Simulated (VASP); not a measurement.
Write the native input for VASP 6.6.1 that does the following.

```yaml
Task: relaxation of cell and atoms
Functional: LDA
Potentials_or_basis: VASP PAW LDA potentials, release 64 (Si, C)
Cutoff: 600 eV
k_mesh: 12 × 12 × 12
Occupations: gaussian, width 0.01 eV
Spin: no spin polarisation
Dipole_correction: no
Further_INCAR_settings: ALGO = Normal; EDIFF = 1e-07; IBRION = 2; EDIFFG = -0.001; NSW = 80; ISIF = 3
```

The structure of SiC lies in POSCAR:

```
SiC
1.0
    0.0000000000      2.1645640355      2.1645640355
    2.1645640355      0.0000000000      2.1645640355
    2.1645640355      2.1645640355      0.0000000000
Si C
1 1
Direct
    0.0000000000      0.0000000000      0.0000000000
    0.7500000000      0.7500000000      0.7500000000
```

The input as run:

INCAR

```
  PREC = Accurate
  ENCUT = 600
  EDIFF = 1E-7
  ISMEAR = 0
  SIGMA = 0.01
  LREAL = F
  LASPH = T
  NELM = 120
  ALGO = Normal
  ISIF = 3
  LWAVE = F
  LCHARG = F
  GGA = CA
  IBRION = 2
  NSW = 80
  EDIFFG = -0.001
  GGA_COMPAT = F
  NELMIN = 4
```

KPOINTS

```
regular mesh
0
Gamma
  12 12 12
```

Potentials or basis: VASP PAW LDA potentials, release 64 (Si, C).

Command:

```sh
$ cat potpaw_LDA.64/Si/POTCAR potpaw_LDA.64/C/POTCAR > POTCAR
$ mpirun -np 1 vasp_std > vasp.out
```

It gave:

| Item | Value |
| --- | --- |
| Relaxed volume | 10.15 Å³/atom |
| Relaxed cell | a = 3.062 Å, b = 3.062 Å, c = 3.062 Å, α = 60.00°, β = 60.00°, γ = 60.00° |
| Space group after relaxing (to 0.1 Å) | F-43m (No. 216) |
| Energy gained by relaxing | 0.0 meV/atom |
| Ionic steps | 3 |
| Pressure after relaxing | 0.0 GPa |
| Band gap on the k mesh | 1.29 eV (least direct gap 4.52 eV) |

Run time: 26 s on 1 thread of Intel Xeon 8481C (shared host), peak memory 0.13 GiB.
